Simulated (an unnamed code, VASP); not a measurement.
**MgSi2C2 in VASP and in the unnamed code**

```
CELL_PARAMETERS angstrom
-1.92070 1.92070 4.53506
1.92070 -1.92070 4.53506
1.92070 1.92070 -4.53506
ATOMIC_POSITIONS crystal
Mg 0.00000 0.00000 0.00000
Si 0.75000 0.25000 0.50000
Si 0.25000 0.75000 0.50000
C 0.38420 0.38420 0.00000
C 0.61580 0.61580 0.00000
```

Change from the starting cell: species swapped into the BaAg2As2 type (I4/mmm, No. 139).

Alike in both runs: task relaxation of cell and atoms; functional PBE; k mesh 6 × 6 × 6; occupations gaussian, width 0.1 eV; no spin polarisation.

```csv
,VASP,unnamed code
version,VASP 6.6.1,unnamed code
potentials or method,"VASP PAW PBE potentials, release 64 (Mg_sv, Si, C)","scalar-relativistic, plane waves, PAW"
plane-wave cutoff (eV),840,420
valence electrons in the cell,26,26
```

|  | VASP | unnamed code | unnamed code less VASP |
| --- | --- | --- | --- |
| gap on the k mesh at the Fermi level, each at its own relaxed structure (eV) | none | none | - |
| relaxed volume (Å³/atom) | 15.62 | 18.20 | +2.578 |
| relaxed length of the cell vector where the two differ most in proportion (Å) | 6.485 | 7.775 | +1.2896 |

A gap of «none» marks a metal or a gap that the smearing closes. One of these differences is far larger than is usual between the two programs; its cause wasn't traced.

The k mesh is coarse, so the values compare programs but aren't converged. Noted on VASP's run: the volume moved by over 15 %.

Time and hardware:

|  | VASP | unnamed code |
| --- | --- | --- |
| wall time | not given | 93 s |
| run on | 1 core | 1 thread |
| processor | Intel Xeon Platinum 8259CL (Skylake/Cascade Lake) | Arm Neoverse V2 |
| launch command | `mpirun -np 1 vasp_std > vasp.out` | `dft run input.yaml --threads 1 --pin off --max-ram 2048MiB --backend cpu --events-out ev --progress --plain --runs-dir out` |

Each run was timed once on a host shared with other jobs, which can slow it. The unnamed code's time covers its whole relaxation, of 32 steps. The unnamed code was a development build.
